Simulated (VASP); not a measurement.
# Si (a cell with a defect) in VASP: single point with PBE

Aim: the single point of Si (a cell with a defect) with PBE.

Everything below comes from runs of VASP 6.6.1. Logs are shortened: lines on timing, memory, paths and dates and some standing lists are left out, and cuts for length are marked.

**1. The cell of the first run**

The cell holds a defect, 53 atoms: a = 11.604 Å, b = 11.604 Å, c = 11.604 Å, α = 60.00°, β = 60.00°, γ = 60.00°.

**2. Single point, PBE**

The input, INCAR:

```
SYSTEM = Si
ALGO = Normal ; EDIFF = 1E-6
ENCUT = 520 ; GGA = PE
ISIF = 2 ; ISMEAR = 0
LASPH = .TRUE. ; LCHARG = .FALSE.
LREAL = Auto ; LUSENCCL = .FALSE.
LWAVE = .FALSE. ; NBANDS = 138
NELECT = 210.0 ; NELM = 60
PREC = Accurate ; SIGMA = 0.02
```

The input, KPOINTS:

```
k-points
0
G
  2 2 2
  0 0 0
```

The input, POSCAR:

```
Si
1.0
    8.2051406440      0.0000000000      8.2051406440
    8.2051406440      8.2051406440      0.0000000000
    0.0000000000      8.2051406440      8.2051406440
Si
53
Direct
    0.2083332357      0.2083332357      0.2083332357
    0.2475540747      0.5783900857      0.2475540747
    0.2502487878      0.9332343993      0.2502487878
    0.5783900857      0.2475540747      0.2475540747
    0.5811059441      0.5811059441      0.2496405715
    0.5834260749      0.9163166515      0.2496735996
    0.9332343993      0.2502487878      0.2502487878
    0.9163166515      0.5834260749      0.2496735996
    0.9186338574      0.9186338574      0.2507486574
    0.2475540747      0.2475540747      0.5783900857
    0.2496405715      0.5811059441      0.5811059441
    0.2496735996      0.9163166515      0.5834260749
    0.5811059441      0.2496405715      0.5811059441
    0.5828073165      0.5828073165      0.5828073165
    0.5831466160      0.9156224526      0.5831466160
    0.9163166515      0.2496735996      0.5834260749
    0.9156224526      0.5831466160      0.5831466160
    0.9168210914      0.9168210914      0.5838671399
    0.2502487878      0.2502487878      0.9332343993
    0.2496735996      0.5834260749      0.9163166515
    0.2507486574      0.9186338574      0.9186338574
    0.5834260749      0.2496735996      0.9163166515
    0.5831466160      0.5831466160      0.9156224526
    0.5838671399      0.9168210914      0.9168210914
    0.9186338574      0.2507486574      0.9186338574
    0.9168210914      0.5838671399      0.9168210914
    0.9172412548      0.9172412548      0.9172412548
    0.1664179274      0.4834323593      0.1664179274
    0.1691125796      0.8382766120      0.1691125796
    0.4834323593      0.1664179274      0.1664179274
    0.4980328403      0.4980328403      0.1659178750
    0.5003501071      0.8332405618      0.1669929937
    0.8382766120      0.1691125796      0.1691125796
    0.8332405618      0.5003501071      0.1669929937
    0.8355607536      0.8355607536      0.1670260827
    0.1664179274      0.1664179274      0.4834323593
    0.1659178750      0.4980328403      0.4980328403
    0.1669929937      0.8332405618      0.5003501071
    0.4980328403      0.1659178750      0.4980328403
    0.4994254429      0.4994254429      0.4994254429
    0.4998456063      0.8327995578      0.4998456063
    0.8332405618      0.1669929937      0.5003501071
    0.8327995578      0.4998456063      0.4998456063
    0.8335200817      0.8335200817      0.5010442451
    0.1691125796      0.1691125796      0.8382766120
    0.1669929937      0.5003501071      0.8332405618
    0.1670260827      0.8355607536      0.8355607536
    0.5003501071      0.1669929937      0.8332405618
    0.4998456063      0.4998456063      0.8327995578
    0.5010442451      0.8335200817      0.8335200817
    0.8355607536      0.1670260827      0.8355607536
    0.8335200817      0.5010442451      0.8335200817
    0.8338593203      0.8338593203      0.8338593203
```

Potentials or basis: VASP PAW PBE potentials, release 64 (Si).

On the command line:

```bash
> cat potpaw_PBE.64/Si/POTCAR > POTCAR
> mpirun -np 1 vasp_std > vasp.out
```

OUTCAR:

```text
SYSTEM = Si
   EDIFF = 1E-6
   ENCUT = 520
   GGA = PE
   ISIF = 2
   ISMEAR = 0
   LASPH = .TRUE.
   LREAL = Auto
   NELECT = 210.0
   NELM = 60
   PREC = Accurate

 ion  position               nearest neighbor table
   1  0.208  0.208  0.208-   3 2.79   7 2.79  19 2.79  28 2.79  30 2.79  36 2.79
   2  0.248  0.578  0.248-  31 2.37  37 2.37  28 2.44  29 2.47
   3  0.250  0.933  0.250-  32 2.38  38 2.38  29 2.44   1 2.79
   4  0.578  0.248  0.248-  31 2.37  39 2.37  30 2.44  33 2.47
   5  0.581  0.581  0.250-  40 2.37  31 2.37  34 2.39  32 2.39
   6  0.583  0.916  0.250-  32 2.36  41 2.37  30 2.38  35 2.39
   7  0.933  0.250  0.250-  34 2.38  42 2.38  33 2.44   1 2.79
[... 44 lines left out ...]
  52  0.834  0.501  0.834-  26 2.36  25 2.37  17 2.37  23 2.37
  53  0.834  0.834  0.834-  18 2.37  24 2.37  26 2.37  27 2.37

  LATTYP: Found a face centered cubic cell.
 ALAT       =    16.4102812880

  Lattice vectors:

 A1 = (   8.2051406440,   0.0000000000,   8.2051406440)
 A2 = (   8.2051406440,   8.2051406440,   0.0000000000)
 A3 = (   0.0000000000,   8.2051406440,   8.2051406440)

Analysis of symmetry for initial positions (statically):
=====================================================================
 Subroutine PRICEL returns:
 Original cell was already a primitive cell.

 Routine SETGRP: Setting up the symmetry group for a
 face centered cubic supercell.

 Subroutine GETGRP returns: Found 12 space group operations
 (whereof  6 operations were pure point group operations)
 out of a pool of 48 trial point group operations.

The static configuration has the point symmetry C_3v.
 The point group associated with its full space group is D_3d.

Analysis of symmetry for dynamics (positions and initial velocities):
=====================================================================
 Subroutine PRICEL returns:
 Original cell was already a primitive cell.

 Routine SETGRP: Setting up the symmetry group for a
 face centered cubic supercell.

 Subroutine GETGRP returns: Found 12 space group operations
 (whereof  6 operations were pure point group operations)
 out of a pool of 48 trial point group operations.

The dynamic configuration has the point symmetry C_3v.
 The point group associated with its full space group is D_3d.

 Subroutine INISYM returns: Found 12 space group operations
 (whereof  6 operations are pure point group operations),
 and found     1 'primitive' translations

----------------------------------------------------------------------------------------

                                     Primitive cell

  volume of cell :    1104.8112

  direct lattice vectors                    reciprocal lattice vectors
     8.205140644  0.000000000  8.205140644     0.060937408 -0.060937408  0.060937408
     8.205140644  8.205140644  0.000000000     0.060937408  0.060937408 -0.060937408
     0.000000000  8.205140644  8.205140644    -0.060937408  0.060937408  0.060937408

  length of vectors
    11.603821180 11.603821180 11.603821180     0.105546686  0.105546686  0.105546686

  position of ions in fractional coordinates (direct lattice)
     0.208333236  0.208333236  0.208333236
     0.247554075  0.578390086  0.247554075
     0.250248788  0.933234399  0.250248788
     0.578390086  0.247554075  0.247554075
     0.581105944  0.581105944  0.249640572
     0.583426075  0.916316651  0.249673600
[... 45 lines left out ...]
     0.833520082  0.501044245  0.833520082
     0.833859320  0.833859320  0.833859320

  ion indices of the primitive-cell ions
   primitive index   ion index
                 1           1
                 2           2
                 3           3
                 4           4
                 5           5
                 6           6
[... 45 lines left out ...]
                52          52
                53          53

----------------------------------------------------------------------------------------

 KPOINTS: k-points

Automatic generation of k-mesh.
 Grid dimensions read from file:
 generate k-points for:    2    2    2

 Generating k-lattice:

  Cartesian coordinates                     Fractional coordinates (reciprocal lattice)
     0.030468704 -0.030468704  0.030468704     0.500000000  0.000000000  0.000000000
     0.030468704  0.030468704 -0.030468704     0.000000000  0.500000000  0.000000000
    -0.030468704  0.030468704  0.030468704     0.000000000  0.000000000  0.500000000

  Length of vectors
     0.052773343  0.052773343  0.052773343

  Shift w.r.t. Gamma in fractional coordinates (k-lattice)
     0.000000000  0.000000000  0.000000000

 Subroutine IBZKPT returns following result:
 ===========================================

 Found      4 irreducible k-points:

 Following reciprocal coordinates:
            Coordinates               Weight
  0.000000  0.000000  0.000000      1.000000
  0.500000  0.000000  0.000000      3.000000
  0.500000  0.500000  0.500000      1.000000
  0.500000  0.500000  0.000000      3.000000
   k-points           NKPTS =      4   k-points in BZ     NKDIM =      4   number of bands    NBANDS=    138
   number of dos      NEDOS =    301   number of ions     NIONS =     53
   total plane-waves  NPLWV = 729000
   dimension x,y,z NGX =    90 NGY =   90 NGZ =   90
   dimension x,y,z NGXF=   180 NGYF=  180 NGZF=  180
   ions per type =              53
   NGX,Y,Z   is equivalent  to a cutoff of  12.89, 12.89, 12.89 a.u.
   NGXF,Y,Z  is equivalent  to a cutoff of  25.79, 25.79, 25.79 a.u.
 SYSTEM =  Si
   PREC   = accura    normal or accurate (medium, high low for compatibility)
   ISTART =      0    job   : 0-new  1-cont  2-samecut
   ICHARG =      2    charge: 1-file 2-atom 10-const
   ISPIN  =      1    spin polarized calculation?
   LNONCOLLINEAR =      F non collinear calculations
   LSORBIT =      F    spin-orbit coupling
   LASPH  =      T    aspherical Exc in radial PAW
   ENCUT  =  520.0 eV  38.22 Ry    6.18 a.u.  21.58 21.58 21.58*2*pi/ulx,y,z
   NELM   =     60;   NELMIN=  2; NELMDL= -5     # of ELM steps
   EDIFF  = 0.1E-05   stopping-criterion for ELM
   LREAL  =      T    real-space projection
   EDIFFG = 0.1E-04   stopping-criterion for IOM
   NSW    =      0    number of steps for IOM
   IBRION =     -1    ionic relax: 0-MD 1-quasi-New 2-CG
   NFREE  =      0    steps in history (QN), initial steepest desc. (CG)
   ISIF   =      2    stress and relaxation
   ISYM   =      2    0-nonsym 1-usesym 2-fastsym
   POTIM  = 0.5000    time-step for ionic-motion
   TEBEG  =    0.0;   TEEND  =   0.0 temperature during run
   PSTRESS=    0.0 pullay stress
   NELECT =     210.0000    total number of electrons
   NUPDOWN=      -1.0000    fix difference up-down
   EMIN   =  10.00;   EMAX   =-10.00  energy-range for DOS
   EFERMI =   0.00;   METHOD = LEGACY
   ISMEAR =     0;   SIGMA  =   0.02  broadening in eV -4-tet -1-fermi 0-gaus
   EFERMI_NEDOS =   21; number of points for ismear=-14 and -15
   IALGO  =     38    algorithm
   IMIX   =      4    mixing-type and parameters
     AMIX     =   0.40;   BMIX     =  1.00
     AMIX_MAG =   1.60;   BMIX_MAG =  1.00
  volume/ion in A,a.u.               =      20.85       140.67
  Fermi-wavevector in a.u.,A,eV,Ry     =   0.941279  1.778760 12.054857  0.886007
  Thomas-Fermi vector in A             =   2.068775
   LORBIT       =      0    0 simple, 1 ext, 2 COOP (PROOUT), +10 PAW based schemes
   GGA     = PE    functional components
   LHFCALC =     F    Hartree Fock is set to
   AEXX    =    0.0000 exact exchange contribution
   IVDW    =     0    specifies the selected vdW correction
   LEPSILON=     F    determine dielectric tensor
   LRPA    =     F    only Hartree local field effects (RPA)
 non-spin polarized calculation
 Gauss-broadening in eV      SIGMA  =   0.02
  energy-cutoff  :      520.00
  volume of cell :     1104.81
 maximum number of plane-waves:     29794
 NGX is ok and might be reduce to    90

 number of electron     210.0000010 magnetization

 Free energy of the ion-electron system (eV)
  ---------------------------------------------------
  ext. energy  EPLUGINS =         0.00000000
  ---------------------------------------------------
  free energy    TOTEN  =      -293.75254139 eV

  energy without entropy =     -293.74735608  energy(sigma->0) =     -293.74994873

 E-fermi :   5.0745     XC(G=0):  -9.2460

 val. band max:        5.0380034643   @ k =   0.5000   0.0000   0.0000
 cond. band min:       5.0848225436   @ k =   0.5000   0.5000   0.0000
 fundamental gap:      0.0468190793
 Fermi energy:         5.0744615154

 k-point     1 :       0.0000    0.0000    0.0000
  band No.  band energies     occupation
      1      -6.2639      2.00000
      2      -4.9925      2.00000
      3      -4.9925      2.00000
      4      -4.9882      2.00000
      5      -4.9734      2.00000
      6      -4.9088      2.00000
[... 109 lines left out ...]
    116       6.9000      0.00000
    117       7.0483      0.00000

 k-point     2 :       0.5000    0.0000    0.0000
  band No.  band energies     occupation
      1      -5.9609      2.00000
      2      -5.8610      2.00000
      3      -5.0579      2.00000
      4      -5.0469      2.00000
      5      -5.0448      2.00000
      6      -5.0024      2.00000
[... 109 lines left out ...]
    116       7.3910      0.00000
    117       7.4598      0.00000

 k-point     3 :       0.5000    0.5000    0.5000
  band No.  band energies     occupation
      1      -5.9122      2.00000
      2      -5.9114      2.00000
      3      -5.0547      2.00000
      4      -5.0547      2.00000
      5      -5.0424      2.00000
      6      -4.9922      2.00000
[... 109 lines left out ...]
    116       7.4689      0.00000
    117       7.4689      0.00000

 k-point     4 :       0.5000    0.5000    0.0000
  band No.  band energies     occupation
      1      -5.8117      2.00000
      2      -5.7881      2.00000
      3      -5.3661      2.00000
      4      -5.3655      2.00000
      5      -5.3263      2.00000
      6      -5.2482      2.00000
[... 109 lines left out ...]
    116       7.5320      0.00000
    117       7.5962      0.00000
 [bands above 117 left out]

------------------------ aborting loop because EDIFF is reached ----------------------------------------

  FORCE on cell =-STRESS in cart. coord.  units (eV):
  Direction    XX          YY          ZZ          XY          YZ          ZX
  --------------------------------------------------------------------------------------
  -------------------------------------------------------------------------------------
  Total      -31.2979050    -31.2979050    -31.2979050     -1.7897758     -1.7897758     -1.7897758
  in kB      -45.3876571    -45.3876571    -45.3876571     -2.5955005     -2.5955005     -2.5955005
  external PRESSURE =     -45.3876571 kB  Pullay stress =       0.0000000 kB

 VOLUME and BASIS-vectors are now :
 -----------------------------------------------------------------------------
  energy-cutoff  :      520.00
  volume of cell :     1104.81
      direct lattice vectors                 reciprocal lattice vectors
     8.205140644  0.000000000  8.205140644     0.060937408 -0.060937408  0.060937408
     8.205140644  8.205140644  0.000000000     0.060937408  0.060937408 -0.060937408
     0.000000000  8.205140644  8.205140644    -0.060937408  0.060937408  0.060937408

 POSITION                                       TOTAL-FORCE (eV/Angst)
 -----------------------------------------------------------------------------------
      3.41881      3.41881      3.41881        -0.000000     -0.000000      0.000000
      6.77699      6.77699      4.06243        -0.011683     -0.011683     -0.018366
      9.71065      9.71065      4.10665        -0.003911     -0.003911     -0.008739
      6.77699      4.06243      6.77699        -0.011683     -0.018366     -0.011683
      9.53611      6.81639      6.81639        -0.001681      0.006918      0.006918
     12.30560      9.56711      6.83570         0.009802     -0.001902      0.007036
[... 45 lines left out ...]
     10.95029     10.95029     13.67830        -0.014004     -0.014004      0.006241
     13.68387     13.68387     13.68387         0.006612      0.006612      0.006612
 -----------------------------------------------------------------------------------
    total drift:                                0.000478      0.000478      0.000478

  FREE ENERGIE OF THE ION-ELECTRON SYSTEM (eV)
  ---------------------------------------------------
  free  energy   TOTEN  =      -293.7525413874 eV

  energy  without entropy=     -293.7473560766  energy(sigma->0) =     -293.74994873
```

Wall time 2.1 min (1 × NVIDIA H100 80GB with 1 thread of Intel Xeon Platinum 8481C at 2.70GHz (Sapphire Rapids), shared host); peak memory 1.9 GiB.

What came out:

```yaml
Free_energy: -293.7525 eV
Largest_force: 0.025 eV/Å
```

Forces on the atoms (eV/Å):
```
Si   0.000  0.000  0.000
Si  -0.012 -0.012 -0.018
Si  -0.004 -0.004 -0.009
Si  -0.012 -0.018 -0.012
Si  -0.002  0.007  0.007
Si   0.010 -0.002  0.007
Si  -0.004 -0.009 -0.004
Si   0.010  0.007 -0.002
Si  -0.002 -0.004 -0.004
Si  -0.018 -0.012 -0.012
Si   0.007 -0.002  0.007
Si  -0.002  0.010  0.007
Si   0.007  0.007 -0.002
Si  -0.007 -0.007 -0.007
Si   0.014  0.014 -0.006
Si  -0.002  0.007  0.010
Si   0.014 -0.006  0.014
Si   0.012  0.012  0.012
Si  -0.009 -0.004 -0.004
Si   0.007  0.010 -0.002
Si  -0.004 -0.002 -0.004
Si   0.007 -0.002  0.010
Si  -0.006  0.014  0.014
Si   0.012  0.012  0.012
Si  -0.004 -0.004 -0.002
Si   0.012  0.012  0.012
Si   0.008  0.008  0.008
Si   0.004  0.004  0.009
Si   0.012  0.012  0.018
Si   0.004  0.009  0.004
Si   0.002  0.004  0.004
Si  -0.010 -0.007  0.002
Si   0.012  0.018  0.012
Si  -0.010  0.002 -0.007
Si   0.002 -0.007 -0.007
Si   0.009  0.004  0.004
Si   0.004  0.002  0.004
Si  -0.007 -0.010  0.002
Si   0.004  0.004  0.002
Si  -0.008 -0.008 -0.008
Si  -0.012 -0.012 -0.012
Si  -0.007  0.002 -0.010
Si  -0.012 -0.012 -0.012
Si   0.006 -0.014 -0.014
Si   0.018  0.012  0.012
Si   0.002 -0.010 -0.007
Si  -0.007  0.002 -0.007
Si   0.002 -0.007 -0.010
Si  -0.012 -0.012 -0.012
Si  -0.014  0.006 -0.014
Si  -0.007 -0.007  0.002
Si  -0.014 -0.014  0.006
Si   0.007  0.007  0.007
```

Caveat: the cell carries a net charge on a neutralising background, which shifts energy and pressure; the cell is charged against a uniform background, so pressure and absolute levels hang on convention.
